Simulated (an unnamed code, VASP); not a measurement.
Rh6N: VASP beside the unnamed code

```
Rh N
1.0
     5.36502    0.00000    0.00000
     0.00000    5.36502    0.00000
     0.00000    0.00000   22.48740
Rh N
12 2
Direct
  0.25000 0.25000 0.17788
  0.25000 0.75000 0.17788
  0.75000 0.25000 0.17788
  0.75000 0.75000 0.17788
  0.00000 0.00000 0.25987
  0.00000 0.50000 0.25987
  0.50000 0.00000 0.25987
  0.50000 0.50000 0.25987
  0.25000 0.25000 0.34185
  0.25000 0.75000 0.34185
  0.75000 0.25000 0.34185
  0.75000 0.75000 0.34185
  0.50000 0.50000 0.50639
  0.50000 0.50000 0.55531
```

Alike in both runs: task single point; functional PBE; dispersion D3(BJ); k mesh 5 × 5 × 1; occupations gaussian, width 0.1 eV; no spin polarisation.

|  | VASP | unnamed code |
| --- | --- | --- |
| version | VASP 6.6.1 | unnamed code |
| potentials or method | VASP PAW PBE potentials, release 64 (Rh_sv_GW, N) | scalar-relativistic, plane waves, PAW |
| plane-wave cutoff (eV) | 520 | 420 |
| valence electrons in the cell | 214 | 214 |

The unnamed code gave:

```
gap on the k mesh at the Fermi level (eV) : none
rms of the force components (eV/Å)        : 0.075
```

Task: Which values does VASP return?

Result: gap on the k mesh at the Fermi level (eV): none; rms of the force components (eV/Å): 0.466.

Atom by atom the forces differ by 0.391 eV/Å (rms over components). A gap of «none» marks a metal or a gap that the smearing closes. One of these differences is far larger than is usual between the two programs; its cause wasn't traced.

Noted on VASP's run: the standard files for N, O and F lose accuracy on very short bonds.

Run times:

|  | VASP | unnamed code |
| --- | --- | --- |
| wall time | not given | 28 s |
| run on | 1 core | 2 threads |
| processor | Intel Xeon Platinum 8375C (Ice Lake) | Arm Neoverse V2 |
| launch command | `mpirun -np 1 vasp_std > vasp.out` | `dft run input.yaml --threads 2 --pin off --max-ram 6144MiB --backend cpu --events-out ev --progress --plain --runs-dir out` |

Each time is that of a single run on a host shared with other jobs, which can slow it. A time includes anything else that the run computed. The unnamed code was a development build. These times show the scale of the cost.
